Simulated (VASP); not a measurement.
Here is a VASP 6.6.1 calculation.

File POSCAR:

```
CdAu
1.0
    3.3200000000      0.0000000000      0.0000000000
    0.0000000000      3.3200000000      0.0000000000
    0.0000000000      0.0000000000      3.3200000000
Cd Au
1 1
Direct
    0.5000000000      0.5000000000      0.5000000000
    0.0000000000      0.0000000000      0.0000000000
```

INCAR.step1

```
  PREC = Accurate
  ENCUT = 600
  ISMEAR = 0
  SIGMA = 0.1
  LREAL = False
  LASPH = True
  NELM = 60
  GGA = PE
  ALGO = Normal
  EDIFF = 1E-4
  LWAVE = True
  LCHARG = False
```

INCAR.step2

```
  PREC = Accurate
  ENCUT = 600
  EDIFF = 1E-6
  ISMEAR = 0
  SIGMA = 0.1
  LREAL = False
  LASPH = True
  NELM = 60
  ALGO = Normal
  ISIF = 3
  LWAVE = False
  LCHARG = False
  METAGGA = R2SCAN
  LMIXTAU = True
  IBRION = 2
  NSW = 100
  EDIFFG = -0.005
  ISTART = 1
```

Contents of KPOINTS:

```
Automatic mesh
0
Gamma
  12 12 12
```

Potentials or basis: VASP PAW PBE potentials, release 64 (Cd, Au).

Command:

```console
$ cat potpaw_PBE.64/Cd/POTCAR potpaw_PBE.64/Au/POTCAR > POTCAR
$ cp INCAR.step1 INCAR
$ mpirun -np 1 vasp_std > vasp.out
$ cp INCAR.step2 INCAR
$ mpirun -np 1 vasp_std > vasp.out
```

Estimate the relaxed volume.

18.95 Å³/atom.

Predict the relaxed cell.

a = 3.359 Å, b = 3.359 Å, c = 3.359 Å, α = 90.00°, β = 90.00°, γ = 90.00°.

What does it give for the space group after relaxing (to 0.1 Å)?

Pm-3m (No. 221).

Final structure:
```xyz
2
Lattice="3.3588 0.0000 0.0000 0.0000 3.3588 0.0000 0.0000 0.0000 3.3588" Properties=species:S:1:pos:R:3 pbc="T T T"
Cd    1.6794    1.6794    1.6794
Au    0.0000    0.0000    0.0000
```

Caveat: the PAW data sets were made with another functional, which shifts forces and pressure a little. Zero-point motion and thermal expansion aren't in these numbers.

Run time: the r2SCAN cell relaxation behind this (2 atoms in its input) needed 11 min on one MPI rank of virtual AMD Turin. The host was shared with other jobs.
